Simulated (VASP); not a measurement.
# Si3B4 (C2/m) in VASP: a series of runs, part 2 of 2

VASP 6.6.1. The steps go on from the part before.

### Step 3. Single point, PBE

This run uses another cell than the first one, of 10.60 Å³/atom.

The input, INCAR:

```
SYSTEM = Si3B4
  PREC = Accurate
  ENCUT = 500
  EDIFF = 1E-6
  ISMEAR = 0
  SIGMA = 0.1
  LREAL = .False.
  LASPH = .True.
  NELM = 120
  ALGO = Normal
  ISIF = 2
  LWAVE = .False.
  LCHARG = .False.
  GGA = PE
  NBANDS = 21
  GGA_COMPAT = .False.
```

The input, KPOINTS:

```
Automatic mesh
0
Gamma
  6 6 4
  0 0 0
```

The input, POSCAR:

```
Si3B4
1.0
    4.2893414635     -1.5890889408      0.0000000000
    4.2893414635      1.5890889408      0.0000000000
   -1.2427490693      0.0000000000      5.4416576013
Si B
3 4
Direct
    0.8278265799      0.8278265799      0.9073015131
    0.1721734201      0.1721734201      0.0926984869
    0.5000000000      0.5000000000      0.5000000000
    0.5644699344      0.5644699344      0.8933147184
    0.4355300656      0.4355300656      0.1066852816
    0.2208791022      0.2208791022      0.4527360006
    0.7791208978      0.7791208978      0.5472639994
```

Potentials or basis: VASP PAW PBE potentials, release 64 (Si, B).

Launch:

```
cat potpaw_PBE.64/Si/POTCAR potpaw_PBE.64/B/POTCAR > POTCAR
mpirun -np 1 vasp_std > vasp.out
```

OUTCAR:

```text
SYSTEM = Si3B4
   PREC = Accurate
   ENCUT = 500
   EDIFF = 1E-6
   ISMEAR = 0
   LREAL = .False.
   LASPH = .True.
   NELM = 120
   ISIF = 2
   GGA = PE

 ion  position               nearest neighbor table
   1  0.828  0.828  0.907-   7 1.96   5 2.04   5 2.04   4 2.24   2 2.45   2 2.45   4 2.59   4 2.59
                             2 2.90
   2  0.172  0.172  0.093-   6 1.96   4 2.04   4 2.04   5 2.24   1 2.45   1 2.45   5 2.59   5 2.59
                             1 2.90
   3  0.500  0.500  0.500-   4 2.14   5 2.14   6 2.35   7 2.35   6 2.53   6 2.53   7 2.53   7 2.53

   4  0.564  0.564  0.893-   5 1.80   2 2.04   2 2.04   3 2.14   1 2.24   1 2.59   1 2.59
   5  0.436  0.436  0.107-   4 1.80   1 2.04   1 2.04   3 2.14   2 2.24   2 2.59   2 2.59
   6  0.221  0.221  0.453-   7 1.71   7 1.71   2 1.96   3 2.35   3 2.53   3 2.53
   7  0.779  0.779  0.547-   6 1.71   6 1.71   1 1.96   3 2.35   3 2.53   3 2.53

  LATTYP: Found a base centered monoclinic cell.
 ALAT       =     8.5786829270
 B/A-ratio  =     0.3704738721
 C/A-ratio  =     0.6506548453
 COS(beta)  =    -0.2226445978

  Lattice vectors:

 A1 = (   4.2893414635,  -1.5890889408,   0.0000000000)
 A2 = (   4.2893414635,   1.5890889408,   0.0000000000)
 A3 = (  -1.2427490693,   0.0000000000,   5.4416576013)

Analysis of symmetry for initial positions (statically):
=====================================================================
 Subroutine PRICEL returns:
 Original cell was already a primitive cell.

 Routine SETGRP: Setting up the symmetry group for a
 base centered monoclinic supercell.

 Subroutine GETGRP returns: Found  4 space group operations
 (whereof  4 operations were pure point group operations)
 out of a pool of  4 trial point group operations.

The static configuration has the point symmetry C_2h.

Analysis of symmetry for dynamics (positions and initial velocities):
=====================================================================
 Subroutine PRICEL returns:
 Original cell was already a primitive cell.
[... 142 lines left out ...]
   LORBIT       =      0    0 simple, 1 ext, 2 COOP (PROOUT), +10 PAW based schemes
   GGA     = PE    functional components
   LHFCALC =     F    Hartree Fock is set to
   AEXX    =    0.0000 exact exchange contribution
   IVDW    =     0    specifies the selected vdW correction
   LEPSILON=     F    determine dielectric tensor
   LRPA    =     F    only Hartree local field effects (RPA)
 non-spin polarized calculation
 Gauss-broadening in eV      SIGMA  =   0.10
  energy-cutoff  :      500.00
  volume of cell :       74.18
 maximum number of plane-waves:      1903
 NGX is ok and might be reduce to    36

 number of electron      23.9999999 magnetization

 Free energy of the ion-electron system (eV)
  ---------------------------------------------------
  ext. energy  EPLUGINS =         0.00000000
  ---------------------------------------------------
  free energy    TOTEN  =       -40.13788793 eV

  energy without entropy =      -40.13032600  energy(sigma->0) =      -40.13410696

 E-fermi :   7.9403     XC(G=0): -11.2184

 val. band max:        7.9086525352   @ k =  -0.3333   0.1667   0.2500
 cond. band min:       7.9670339196   @ k =   0.5000   0.5000   0.2500
 fundamental gap:      0.0583813844
 Fermi energy:         7.9403189210

 k-point     1 :       0.0000    0.0000    0.0000
  band No.  band energies     occupation
      1      -6.7244      2.00000
      2      -2.9329      2.00000
      3      -0.9479      2.00000
      4       0.6666      2.00000
      5       0.6777      2.00000
      6       2.7153      2.00000
[... 565 lines left out ...]
     20      15.2187      0.00000
     21      15.8928      0.00000

 [... further k-points ...]

------------------------ aborting loop because EDIFF is reached ----------------------------------------

  FORCE on cell =-STRESS in cart. coord.  units (eV):
  Direction    XX          YY          ZZ          XY          YZ          ZX
  --------------------------------------------------------------------------------------
  -------------------------------------------------------------------------------------
  Total       -0.1646084      0.1904096      1.0323105      0.0000000      0.0000000      0.1790870
  in kB       -3.5551870      4.1124390     22.2956888      0.0000000      0.0000000      3.8678947
  external PRESSURE =       7.6176469 kB  Pullay stress =       0.0000000 kB

 VOLUME and BASIS-vectors are now :
 -----------------------------------------------------------------------------
  energy-cutoff  :      500.00
  volume of cell :       74.18
      direct lattice vectors                 reciprocal lattice vectors
     4.289341463 -1.589088941  0.000000000     0.116568010 -0.314645699  0.026621445
     4.289341463  1.589088941  0.000000000     0.116568010  0.314645699  0.026621445
    -1.242749069  0.000000000  5.441657601     0.000000000  0.000000000  0.183767534

 POSITION                                       TOTAL-FORCE (eV/Angst)
 -----------------------------------------------------------------------------------
      5.97411      0.00000      4.93722         0.019508     -0.000000     -0.027189
      1.36182      0.00000      0.50443        -0.019508     -0.000000      0.027189
      3.66797      0.00000      2.72083         0.000000      0.000000      0.000000
      3.73224      0.00000      4.86111        -0.096252     -0.000000      0.030569
      3.60369      0.00000      0.58054         0.096252     -0.000000     -0.030569
      1.33221      0.00000      2.46363         0.028520     -0.000000      0.015720
      6.00372      0.00000      2.97802        -0.028520     -0.000000     -0.015720
 -----------------------------------------------------------------------------------
    total drift:                               -0.000000      0.000000      0.000000

  FREE ENERGIE OF THE ION-ELECTRON SYSTEM (eV)
  ---------------------------------------------------
  free  energy   TOTEN  =       -40.1378879259 eV

  energy  without entropy=      -40.1303260028  energy(sigma->0) =      -40.13410696
```

Run time: 83 s. Hardware: 1 thread of Intel Xeon 8481C, shared host; peak memory 0.24 GiB.

What came out:

| Property | Result |
| --- | --- |
| Free energy | -40.1379 eV |
| Pressure | 0.8 GPa |
| Largest force | 0.101 eV/Å |
| Band gap on the k mesh | zero (bands 12 and 13 overlap by 3.14 eV) |

Forces in eV/Å, atoms in the order of the input:
```
Si   0.020  0.000 -0.027
Si  -0.020  0.000  0.027
Si   0.000  0.000  0.000
B   -0.096  0.000  0.031
B    0.096  0.000 -0.031
B    0.029  0.000  0.016
B   -0.029  0.000 -0.016
```

Levels at points of the mesh, in eV from the Fermi level:
| k point | band 10 | band 11 | band 12 | band 13 | band 14 | band 15 |
| --- | --- | --- | --- | --- | --- | --- |
| (0.00, 0.00, 0.00) | -1.69 | -0.40 | -0.04 | 1.86 | 3.05 | 3.07 |
| (0.50, 0.00, 0.00) | -3.51 | -2.20 | -1.41 | 0.80 | 1.60 | 2.24 |
| (0.50, 0.50, 0.00) | 0.48 | 0.73 | 1.23 | 2.32 | 2.35 | 4.03 |
| (0.00, 0.00, 0.50) | -2.31 | -1.43 | -0.82 | 1.44 | 1.96 | 2.86 |
| (0.50, 0.00, 0.50) | -2.17 | -1.72 | -0.89 | -0.34 | 0.90 | 2.56 |
| (0.50, 0.50, 0.50) | -1.22 | -0.06 | 1.60 | 1.85 | 2.17 | 3.51 |

The gap in the log of VASP goes by the Fermi energy; the results here count the filled bands.